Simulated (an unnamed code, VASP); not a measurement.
Two plane-wave programs on SnSe2

The input POSCAR:

```
SnSe2
1.0
    3.7868978371      0.0000000000      0.0000000000
   -1.8934489185      3.2795497285      0.0000000000
    0.0000000000      0.0000000000      6.1648082559
Sn Se
1 2
Direct
    0.0000000000      0.0000000000      0.0000000000
    0.3333333333      0.6666666667      0.2571722289
    0.6666666667      0.3333333333      0.7428277711
```

INCAR.step1

```
PREC = Accurate ; ENCUT = 520
ISMEAR = 0 ; SIGMA = 0.01
LREAL = False ; LASPH = True
NELM = 80 ; NBANDS = 20
GGA = PE ; ALGO = Normal
EDIFF = 1E-4 ; LWAVE = True
LCHARG = False
```

The input INCAR.step2:

```
PREC = Accurate ; ENCUT = 520
EDIFF = 1E-6 ; ISMEAR = 0
SIGMA = 0.01 ; LREAL = False
LASPH = True ; NELM = 80
ALGO = Normal ; ISIF = 2
LWAVE = False ; LCHARG = False
METAGGA = R2SCAN ; LMIXTAU = True
NBANDS = 20 ; ISTART = 1
```

File KPOINTS:

```
Automatic mesh
0
Gamma
  12 12 4
```

Input for the unnamed code:

```yaml
crystal:
  lattice:
    - [3.7868978371, 0.0, 0.0]
    - [-1.8934489185, 3.2795497285, 0.0]
    - [0.0, 0.0, 6.1648082559]
  atoms:
    - { symbol: Sn, position: [0.0, 0.0, 0.0] }
    - { symbol: Se, position: [0.3333333333, 0.6666666667, 0.2571722289] }
    - { symbol: Se, position: [0.6666666667, 0.3333333333, 0.7428277711] }
kpoints:
  mp_grid: { grid: [12, 12, 4] }
  band_path:
    path:
      - [0.0, 0.0, 0.0]
      - [0.5, 0.0, 0.0]
      - [0.3333333333, 0.3333333333, 0.0]
      - [0.0, 0.0, 0.5]
      - [0.5, 0.0, 0.5]
      - [0.3333333333, 0.3333333333, 0.5]
      - [0.0, 0.148437, -0.143229]
      - [0.0, 0.453125, 0.346354]
    npoints: 1
hamiltonian:
  xc: r2scan
scf:
  occupations: { method: fixed }
  n_extra_bands: 4
output:
  forces: true
  stress: true
  eigenvalues: true
```

Change from the starting cell: hydrostatic strain -1.0%.

Alike in both runs: task single point; functional r2SCAN; k mesh 12 × 12 × 4; no spin polarisation.

|  | VASP | unnamed code |
| --- | --- | --- |
| version | VASP 6.6.1 | unnamed code |
| potentials or method | VASP PAW PBE potentials, release 64 (Sn_d, Se) | plane waves, PAW |
| plane-wave cutoff (eV) | 520 | 500 |
| occupations | gaussian, width 0.01 eV | fixed |
| valence electrons in the cell | 26 | 46 |

The unnamed code gave:

- gap on the k mesh at the Fermi level (eV): 0.99
- pressure (GPa): 2.3
- traceless stress, the component that is largest in VASP (GPa): -0.73
- rms of the force components (eV/Å): 0.016

Q: Estimate VASP's values.

A: gap on the k mesh at the Fermi level (eV): 0.99; pressure (GPa): 2.3; traceless stress, the component that is largest in VASP (GPa): -0.74; rms of the force components (eV/Å): 0.009.

VASP's potentials were made for PBE, not for r2SCAN. Atom by atom the forces differ by 0.007 eV/Å (rms over components). VASP's potentials hold 26 valence electrons a cell and the unnamed code's 46, so a difference there can come from the potentials and not from the codes.

Time and hardware:

- unnamed code: 10 s of wall time on 2 threads of an Arm Neoverse V1, started by `dft run input.yaml --threads 2 --pin off --max-ram 2211MiB --backend cpu --events-out ev --progress --plain --runs-dir out`.

Each run was timed once on a shared host, so it is rough. A time includes anything else that the run computed. The unnamed code was a development build. These times show the scale of the cost.
